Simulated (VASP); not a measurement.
# AlTlCl3 (R-3c) in VASP: a series of runs

AlTlCl3 is run at these levels: PBE; tasks: relaxation of cell and atoms, single point.

All numbers are computed with VASP 6.6.1; they aren't measurements. Logs are shortened: lines on timing, memory, paths and dates and some standing lists are left out, and cuts for length are marked.

## 1. The cell of the first run

It takes space group R-3c (No. 167, trigonal). Conventional cell: a = 6.773 Å, b = 6.773 Å, c = 16.590 Å, α = 90.00°, β = 90.00°, γ = 120.00°. Al (site symmetry -3) has 6 Cl at 2.43 Å within 3.2 Å. Within 3.9 Å of Tl (site symmetry 32) lie 12 Cl at 2.99 to 3.78 Å. Cl (site symmetry 2) has 2 Al at 2.43 Å and 1 Tl at 2.99 Å within 3.2 Å.

## 2. Relaxation of cell and atoms, PBE

INCAR

```
SYSTEM = AlTlCl3
PREC = Accurate
ENCUT = 600
EDIFF = 1E-6
ISMEAR = 0
SIGMA = 0.1
LREAL = .False.
LASPH = .True.
NELM = 100
ALGO = Normal
ISIF = 3
LWAVE = .False.
LCHARG = .False.
GGA = PE
IBRION = 2
NSW = 90
EDIFFG = -0.04
```

KPOINTS

```
regular mesh
0
Gamma
  4 4 4
  0 0 0
```

POSCAR

```
AlTlCl3
1.0
    3.3863197500      1.9550926200      5.5298369900
   -3.3863197500      1.9550926200      5.5298369900
    0.0000000000     -3.9101852400      5.5298369900
Al Tl Cl
2 2 6
Direct
    0.5000000000      0.5000000000      0.5000000000
    0.0000000000      0.0000000000      0.0000000000
    0.7500000000      0.7500000000      0.7500000000
    0.2500000000      0.2500000000      0.2500000000
    0.8079989400      0.2500000000      0.6920010600
    0.6920010600      0.8079989400      0.2500000000
    0.2500000000      0.6920010600      0.8079989400
    0.1920010600      0.7500000000      0.3079989400
    0.3079989400      0.1920010600      0.7500000000
    0.7500000000      0.3079989400      0.1920010600
```

Potentials or basis: VASP PAW PBE potentials, release 64 (Al, Tl_d, Cl).

Started as:

```sh
$ cat potpaw_PBE.64/Al/POTCAR potpaw_PBE.64/Tl_d/POTCAR potpaw_PBE.64/Cl/POTCAR > POTCAR
$ mpirun -np 1 vasp_std > vasp.out
```

OUTCAR:

```text
SYSTEM = AlTlCl3
   PREC = Accurate
   ENCUT = 600
   EDIFF = 1E-6
   ISMEAR = 0
   LREAL = .False.
   LASPH = .True.
   NELM = 100
   ISIF = 3
   GGA = PE
   IBRION = 2
   NSW = 90
   EDIFFG = -0.04

 ion  position               nearest neighbor table
   1  0.500  0.500  0.500-   5 2.43   8 2.43   7 2.43  10 2.43   9 2.43   6 2.43
   2  0.000  0.000  0.000-   7 2.43  10 2.43   8 2.43   5 2.43   9 2.43   6 2.43
   3  0.750  0.750  0.750-   9 2.99   8 2.99  10 2.99
   4  0.250  0.250  0.250-   6 2.99   5 2.99   7 2.99
   5  0.808  0.250  0.692-   1 2.43   2 2.43   4 2.99
   6  0.692  0.808  0.250-   1 2.43   2 2.43   4 2.99
   7  0.250  0.692  0.808-   2 2.43   1 2.43   4 2.99
   8  0.192  0.750  0.308-   1 2.43   2 2.43   3 2.99
   9  0.308  0.192  0.750-   1 2.43   2 2.43   3 2.99
  10  0.750  0.308  0.192-   2 2.43   1 2.43   3 2.99

  LATTYP: Found a face centered cubic cell.
 ALAT       =     9.5779586278

  Lattice vectors:

 A1 = (   3.3863197500,   1.9550926200,   5.5298369900)
 A2 = (  -3.3863197500,   1.9550926200,   5.5298369900)
 A3 = (   0.0000000000,  -3.9101852400,   5.5298369900)

Analysis of symmetry for initial positions (statically):
=====================================================================
 Subroutine PRICEL returns:
 Original cell was already a primitive cell.

 Routine SETGRP: Setting up the symmetry group for a
 face centered cubic supercell.

 Subroutine GETGRP returns: Found 12 space group operations
 (whereof  6 operations were pure point group operations)
 out of a pool of 48 trial point group operations.

The static configuration has the point symmetry S_6 .
 The point group associated with its full space group is D_3d.

Analysis of symmetry for dynamics (positions and initial velocities):
=====================================================================
 Subroutine PRICEL returns:
 Original cell was already a primitive cell.

 Routine SETGRP: Setting up the symmetry group for a
 face centered cubic supercell.

 Subroutine GETGRP returns: Found 12 space group operations
 (whereof  6 operations were pure point group operations)
 out of a pool of 48 trial point group operations.

The dynamic configuration has the point symmetry S_6 .
 The point group associated with its full space group is D_3d.

 Subroutine INISYM returns: Found 12 space group operations
 (whereof  6 operations are pure point group operations),
 and found     1 'primitive' translations

----------------------------------------------------------------------------------------

                                     Primitive cell

  volume of cell :     219.6640

  direct lattice vectors                    reciprocal lattice vectors
     3.386319750  1.955092620  5.529836990     0.147652920  0.085247453  0.060279052
    -3.386319750  1.955092620  5.529836990    -0.147652920  0.085247453  0.060279052
     0.000000000 -3.910185240  5.529836990     0.000000000 -0.170494906  0.060279052

  length of vectors
     6.772639496  6.772639496  6.772639496     0.180837157  0.180837157  0.180837157

  position of ions in fractional coordinates (direct lattice)
     0.500000000  0.500000000  0.500000000
     0.000000000  0.000000000  0.000000000
     0.750000000  0.750000000  0.750000000
     0.250000000  0.250000000  0.250000000
     0.807998940  0.250000000  0.692001060
     0.692001060  0.807998940  0.250000000
     0.250000000  0.692001060  0.807998940
     0.192001060  0.750000000  0.307998940
     0.307998940  0.192001060  0.750000000
     0.750000000  0.307998940  0.192001060

  ion indices of the primitive-cell ions
   primitive index   ion index
                 1           1
                 2           2
                 3           3
                 4           4
                 5           5
                 6           6
                 7           7
                 8           8
                 9           9
                10          10

----------------------------------------------------------------------------------------

 KPOINTS: regular mesh

Automatic generation of k-mesh.
 Grid dimensions read from file:
 generate k-points for:    4    4    4

 Generating k-lattice:

  Cartesian coordinates                     Fractional coordinates (reciprocal lattice)
     0.036913230  0.021311863  0.015069763     0.250000000 -0.000000000  0.000000000
    -0.036913230  0.021311863  0.015069763    -0.000000000  0.250000000  0.000000000
     0.000000000 -0.042623727  0.015069763     0.000000000  0.000000000  0.250000000

  Length of vectors
     0.045209289  0.045209289  0.045209289

  Shift w.r.t. Gamma in fractional coordinates (k-lattice)
     0.000000000  0.000000000  0.000000000

 Subroutine IBZKPT returns following result:
 ===========================================

 Found     13 irreducible k-points:

 Following reciprocal coordinates:
            Coordinates               Weight
  0.000000  0.000000  0.000000      1.000000
  0.250000 -0.000000  0.000000      6.000000
  0.250000  0.250000  0.250000      2.000000
  0.500000 -0.000000  0.000000      3.000000
  0.500000  0.500000  0.500000      1.000000
  0.250000  0.250000  0.000000      6.000000
  0.500000  0.250000  0.000000     12.000000
  0.250000  0.250000 -0.250000      6.000000
  0.500000  0.250000  0.500000      6.000000
 -0.250000  0.250000  0.000000      6.000000
  0.250000  0.250000  0.500000      6.000000
  0.500000  0.500000  0.000000      3.000000
 -0.250000  0.500000  0.250000      6.000000
   k-points           NKPTS =     13   k-points in BZ     NKDIM =     13   number of bands    NBANDS=     44
   number of dos      NEDOS =    301   number of ions     NIONS =     10
   total plane-waves  NPLWV = 157464
   dimension x,y,z NGX =    54 NGY =   54 NGZ =   54
   dimension x,y,z NGXF=   108 NGYF=  108 NGZF=  108
   ions per type =               2   2   6
   NGX,Y,Z   is equivalent  to a cutoff of  13.26, 13.26, 13.26 a.u.
   NGXF,Y,Z  is equivalent  to a cutoff of  26.51, 26.51, 26.51 a.u.
 SYSTEM =  AlTlCl3
   PREC   = accura    normal or accurate (medium, high low for compatibility)
   ISTART =      0    job   : 0-new  1-cont  2-samecut
   ICHARG =      2    charge: 1-file 2-atom 10-const
   ISPIN  =      1    spin polarized calculation?
   LNONCOLLINEAR =      F non collinear calculations
   LSORBIT =      F    spin-orbit coupling
   LASPH  =      T    aspherical Exc in radial PAW
   ENCUT  =  600.0 eV  44.10 Ry    6.64 a.u.  13.53 13.53 13.53*2*pi/ulx,y,z
   NELM   =    100;   NELMIN=  2; NELMDL= -5     # of ELM steps
   EDIFF  = 0.1E-05   stopping-criterion for ELM
   LREAL  =      F    real-space projection
   EDIFFG = -.4E-01   stopping-criterion for IOM
   NSW    =     90    number of steps for IOM
   IBRION =      2    ionic relax: 0-MD 1-quasi-New 2-CG
   NFREE  =      1    steps in history (QN), initial steepest desc. (CG)
   ISIF   =      3    stress and relaxation
   ISYM   =      2    0-nonsym 1-usesym 2-fastsym
   POTIM  = 0.5000    time-step for ionic-motion
   TEBEG  =    0.0;   TEEND  =   0.0 temperature during run
   PSTRESS=    0.0 pullay stress
   NELECT =      74.0000    total number of electrons
   NUPDOWN=      -1.0000    fix difference up-down
   EMIN   =  10.00;   EMAX   =-10.00  energy-range for DOS
   EFERMI =   0.00;   METHOD = LEGACY
   ISMEAR =     0;   SIGMA  =   0.10  broadening in eV -4-tet -1-fermi 0-gaus
   EFERMI_NEDOS =   21; number of points for ismear=-14 and -15
   IALGO  =     38    algorithm
   IMIX   =      4    mixing-type and parameters
     AMIX     =   0.40;   BMIX     =  1.00
     AMIX_MAG =   1.60;   BMIX_MAG =  1.00
  volume/ion in A,a.u.               =      21.97       148.24
  Fermi-wavevector in a.u.,A,eV,Ry     =   1.139110  2.152606 17.654543  1.297572
  Thomas-Fermi vector in A             =   2.275814
   LORBIT       =      0    0 simple, 1 ext, 2 COOP (PROOUT), +10 PAW based schemes
   GGA     = PE    functional components
   LHFCALC =     F    Hartree Fock is set to
   AEXX    =    0.0000 exact exchange contribution
   IVDW    =     0    specifies the selected vdW correction
   LEPSILON=     F    determine dielectric tensor
   LRPA    =     F    only Hartree local field effects (RPA)
 conjugate gradient relaxation of ions
 non-spin polarized calculation
 Gauss-broadening in eV      SIGMA  =   0.10
  energy-cutoff  :      600.00
  volume of cell :      219.66
 maximum number of plane-waves:      7391
   NGX = 27   NGY = 27   NGZ = 27

--------------------------------------- Ionic step        1  -------------------------------------------

 number of electron      73.9999997 magnetization

 Free energy of the ion-electron system (eV)
  ---------------------------------------------------
  ext. energy  EPLUGINS =         0.00000000
  ---------------------------------------------------
  free energy    TOTEN  =       -31.96791793 eV

  energy without entropy =      -31.96129011  energy(sigma->0) =      -31.96460402

 E-fermi :   7.0265     XC(G=0):  -9.4857

 val. band max:        6.6441838002   @ k =   0.5000   0.5000   0.5000
 cond. band min:       7.0949342619   @ k =  -0.2500   0.5000   0.2500
 fundamental gap:      0.4507504618
 Fermi energy:         7.0265185768

 k-point     1 :       0.0000    0.0000    0.0000
  band No.  band energies     occupation
      1     -11.7850      2.00000
      2     -10.9116      2.00000
      3     -10.9116      2.00000
      4     -10.8600      2.00000
      5     -10.5489      2.00000
      6     -10.5489      2.00000
[... 725 lines left out ...]
  FREE ENERGIE OF THE ION-ELECTRON SYSTEM (eV)
  ---------------------------------------------------
  free  energy   TOTEN  =       -32.9545110219 eV

  energy  without entropy=      -32.9478855995  energy(sigma->0) =      -32.95119831

[... ionic steps 4 to 8 ...]

--------------------------------------- Ionic step        9  -------------------------------------------

 number of electron      73.9999996 magnetization

------------------------ aborting loop because EDIFF is reached ----------------------------------------

  FORCE on cell =-STRESS in cart. coord.  units (eV):
  Direction    XX          YY          ZZ          XY          YZ          ZX
  --------------------------------------------------------------------------------------
  -------------------------------------------------------------------------------------
  Total       -0.5174351     -0.5174351      0.1098290     -0.0000000      0.0000000      0.0000000
  in kB       -3.1371478     -3.1371478      0.6658802     -0.0000000      0.0000000      0.0000000
  external PRESSURE =      -1.8694718 kB  Pullay stress =       0.0000000 kB
[... 73 lines left out ...]
  energy  without entropy=      -33.0408968719  energy(sigma->0) =      -33.04420951

--------------------------------------- Ionic step       11  -------------------------------------------

 number of electron      74.0000000 magnetization

 Free energy of the ion-electron system (eV)
  ---------------------------------------------------
  ext. energy  EPLUGINS =         0.00000000
  ---------------------------------------------------
  free energy    TOTEN  =       -33.05224496 eV

  energy without entropy =      -33.04561968  energy(sigma->0) =      -33.04893232

 E-fermi :   4.7794     XC(G=0):  -8.6368

 val. band max:        4.2983532258   @ k =   0.5000   0.5000   0.0000
 cond. band min:       4.8477930027   @ k =  -0.2500   0.5000   0.2500
 fundamental gap:      0.5494397769
 Fermi energy:         4.7793856939

 k-point     1 :       0.0000    0.0000    0.0000
  band No.  band energies     occupation
      1     -12.5771      2.00000
      2     -11.9865      2.00000
      3     -11.9865      2.00000
      4     -11.9673      2.00000
      5     -11.7307      2.00000
      6     -11.7307      2.00000
[... 637 lines left out ...]
  FREE ENERGIE OF THE ION-ELECTRON SYSTEM (eV)
  ---------------------------------------------------
  free  energy   TOTEN  =       -33.0522449552 eV

  energy  without entropy=      -33.0456196767  energy(sigma->0) =      -33.04893232

 reached required accuracy - stopping structural energy minimisation
```

Wall time 14 min (1 thread of AMD EPYC 9R14 (Zen 4), shared host); peak memory 0.47 GiB.

What came out:

* Free energy: -33.0522 eV
* Relaxed volume: 26.38 Å³/atom
* Relaxed cell: a = 7.184 Å, b = 7.184 Å, c = 7.184 Å, α = 60.28°, β = 60.28°, γ = 60.28°
* Space group after relaxing (to 0.1 Å): R-3c (No. 167)
* Energy gained by relaxing: 108.4 meV/atom
* Ionic steps: 11
* Pressure after relaxing: -0.1 GPa
* Largest force after relaxing: 0.020 eV/Å
* Band gap on the k mesh: zero (bands 37 and 38 overlap by 0.62 eV)

Forces in eV/Å, atoms in the order of the input:
```
Al   0.000  0.000  0.000
Al   0.000  0.000  0.000
Tl   0.000  0.000  0.000
Tl   0.000  0.000  0.000
Cl  -0.010 -0.017  0.000
Cl   0.020  0.000  0.000
Cl  -0.010  0.017  0.000
Cl   0.010  0.017  0.000
Cl  -0.020  0.000  0.000
Cl   0.010 -0.017  0.000
```

Stress tensor (GPa, compression positive):
```
-0.18  0.00  0.00
 0.00 -0.18  0.00
 0.00  0.00 -0.05
```

Step by step:
```csv
step,energy change (eV),largest force (eV/Å),pressure (GPa),volume (Å³)
1,0.0000,0.2888,8.25,219.66
2,-0.9747,0.1738,0.65,257.62
3,-0.9866,0.1653,-0.12,263.60
4,-0.9866,0.1667,-0.01,262.67
5,-0.9946,0.1574,0.01,262.52
6,-1.0155,0.1300,0.05,262.04
7,-1.0453,0.0851,0.16,261.10
8,-1.0689,0.0276,0.41,259.21
9,-1.0796,0.0219,-0.19,264.26
10,-1.0796,0.0220,-0.20,264.33
11,-1.0843,0.0198,-0.14,263.83
```

Final structure:
```
Al Tl Cl
1.0
     3.60709    2.08256    5.85355
    -3.60709    2.08256    5.85355
     0.00000   -4.16511    5.85355
Al Tl Cl
2 2 6
Direct
  0.50000 0.50000 0.50000
  0.00000 0.00000 0.00000
  0.75000 0.75000 0.75000
  0.25000 0.25000 0.25000
  0.77609 0.25000 0.72391
  0.72391 0.77609 0.25000
  0.25000 0.72391 0.77609
  0.22391 0.75000 0.27609
  0.27609 0.22391 0.75000
  0.75000 0.27609 0.22391
```

Caveat: the volume moved by over 15 % at a fixed basis, so the end points are rough; spin-orbit coupling is left out, which moves the levels of the heavy elements.

[end of part 1 of 2]

The gap in the log of VASP goes by the Fermi energy; the results here count the filled bands.